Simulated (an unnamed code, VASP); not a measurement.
**Ga: VASP beside the unnamed code**

The input POSCAR:

```
Ga
1.0
    2.8149844631      0.0000000000      0.0000000000
    0.0000000000      3.3247928052      0.0000000000
   -1.3611098509      0.0000000000      4.0427827924
Ga
2
Direct
    0.1345962700      0.7500000000      0.7701668300
    0.8654037300      0.2500000000      0.2298331700
```

Contents of INCAR.step1:

```
SYSTEM = Ga
ALGO = Normal
EDIFF = 1E-4
ENCUT = 520
GGA = PE
ISMEAR = -1
LASPH = .TRUE.
LCHARG = .FALSE.
LREAL = .FALSE.
LWAVE = .TRUE.
NBANDS = 20
NELM = 80
PREC = Accurate
SIGMA = 0.05
```

Contents of INCAR.step2:

```
SYSTEM = Ga
ALGO = Normal
EDIFF = 1E-6
ENCUT = 520
ISIF = 2
ISMEAR = -1
ISTART = 1
LASPH = .TRUE.
LCHARG = .FALSE.
LMIXTAU = .TRUE.
LREAL = .FALSE.
LWAVE = .FALSE.
METAGGA = R2SCAN
NBANDS = 20
NELM = 80
PREC = Accurate
SIGMA = 0.05
```

Contents of KPOINTS:

```
k-points
0
G
  10 8 7
  0 0 0
```

The input input.yaml:

```yaml
crystal:
  lattice:
    - [2.8149844631, 0.0, 0.0]
    - [0.0, 3.3247928052, 0.0]
    - [-1.3611098509, 0.0, 4.0427827924]
  atoms:
    - { symbol: Ga, position: [0.13459627, 0.75, 0.77016683] }
    - { symbol: Ga, position: [0.86540373, 0.25, 0.22983317] }
hamiltonian:
  xc: r2scan
  pseudopotentials: { kind: paw }
kpoints:
  mp_grid: { grid: [10, 8, 7] }
scf:
  occupations: { method: fermi_dirac, width: 0.05 }
output:
  forces: true
  stress: true
  eigenvalues: true
  write_density: true
  write_potential: true
  elf: true
  volumetric_format: npy
```

Alike in both runs: task single point; functional r2SCAN; k mesh 10 × 8 × 7; occupations fermi-dirac, width 0.05 eV; no spin polarisation.

|  | VASP | unnamed code |
| --- | --- | --- |
| version | VASP 6.6.1 | unnamed code |
| potentials or method | VASP PAW PBE potentials, release 64 (Ga_d) | unnamed-code PAW |
| plane-wave cutoff (eV) | 520 | 500 |
| valence electrons in the cell | 26 | 26 |

```tsv
	VASP	unnamed code	unnamed code less VASP
gap on the k mesh at the Fermi level (eV)	none	none	-
pressure (GPa)	-2.3	-2.3	+0.02
traceless stress, the component that is largest in VASP (GPa)	-0.62	-0.56	+0.067
rms of the force components (eV/Å)	0.020	0.024	+0.0041
```

VASP's potentials were made for PBE, not for r2SCAN. Atom by atom the forces differ by 0.004 eV/Å (rms over components). A gap of «none» marks a metal or a gap that the smearing closes. The functional is the same, so the differences come from potentials, cutoffs and numerics.

Time and hardware:

|  | VASP | unnamed code |
| --- | --- | --- |
| wall time | not given | 3.7 s |
| run on | 1 core | 2 threads |
| processor | Intel Xeon Platinum 8488C (Sapphire Rapids) | AMD EPYC 9R45 (Zen 5) |
| launch command | `mpirun -np 1 vasp_std > vasp.out` | `dft run input.yaml --threads 2 --pin off --max-ram 5632MiB --backend cpu --events-out ev --progress --plain --runs-dir out` |

Each run was timed once on a host shared with other jobs, which can slow it. A run may also have computed things that aren't shown. The unnamed code was a development build.
